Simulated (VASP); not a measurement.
Here is a VASP 6.6.1 calculation.

File POSCAR:

```
ScAlN2
1.0
    3.3222976071      0.0000000000      0.0000000000
   -1.6611488036      2.8771941267      0.0000000000
    0.0000000000      0.0000000000      5.1666431255
Al Sc N
1 1 2
Direct
    0.3333333333      0.6666666667     -0.0010057898
    0.6666666667      0.3333333333      0.4856997083
    0.3333333333      0.6666666667      0.3620601103
    0.6666666667      0.3333333333      0.9032459713
```

File INCAR.step1:

```
  ALGO = Normal
  EDIFF = 1E-5
  ENCUT = 660
  GGA = PE
  GGA_COMPAT = False
  ISMEAR = 0
  LASPH = True
  LCHARG = False
  LREAL = False
  LWAVE = True
  NBANDS = 20
  NELM = 120
  PREC = Accurate
  SIGMA = 0.01
```

File INCAR.step2:

```
  ALGO = Normal
  EDIFF = 1E-6
  ENCUT = 660
  GGA_COMPAT = False
  ISIF = 2
  ISMEAR = 0
  ISTART = 1
  LASPH = True
  LCHARG = False
  LMIXTAU = True
  LREAL = False
  LWAVE = False
  METAGGA = R2SCAN
  NBANDS = 20
  NELM = 120
  PREC = Accurate
  SIGMA = 0.01
```

Contents of KPOINTS:

```
k-points
0
Gamma
  6 6 4
```

Potentials or basis: VASP PAW PBE potentials, release 64 (Al, Sc_sv, N).

The run is started by

```sh
$ cat potpaw_PBE.64/Al/POTCAR potpaw_PBE.64/Sc_sv/POTCAR potpaw_PBE.64/N/POTCAR > POTCAR
$ cp INCAR.step1 INCAR
$ mpirun -np 1 vasp_std > vasp.out
$ cp INCAR.step2 INCAR
$ mpirun -np 1 vasp_std > vasp.out
```

**Question.** Predict the pressure.

**Answer.** 0.7 GPa.

**Question.** Estimate the largest force.

**Answer.** 0.108 eV/Å.

**Question.** Estimate the band gap on the k mesh.

**Answer.** 3.60 eV.

Forces on the atoms (eV/Å):
```
Al   0.000  0.000 -0.006
Sc   0.000  0.000  0.044
N    0.000  0.000 -0.108
N    0.000  0.000  0.070
```

Caveat: the PAW data sets were made with another functional, which shifts forces and pressure a little. A k mesh can miss the band edges.

The r2SCAN single point behind this (4 atoms in its input) took 3.1 min (wall time) on one MPI rank of Intel Xeon (Emerald Rapids). The host was shared, so the time is rough.
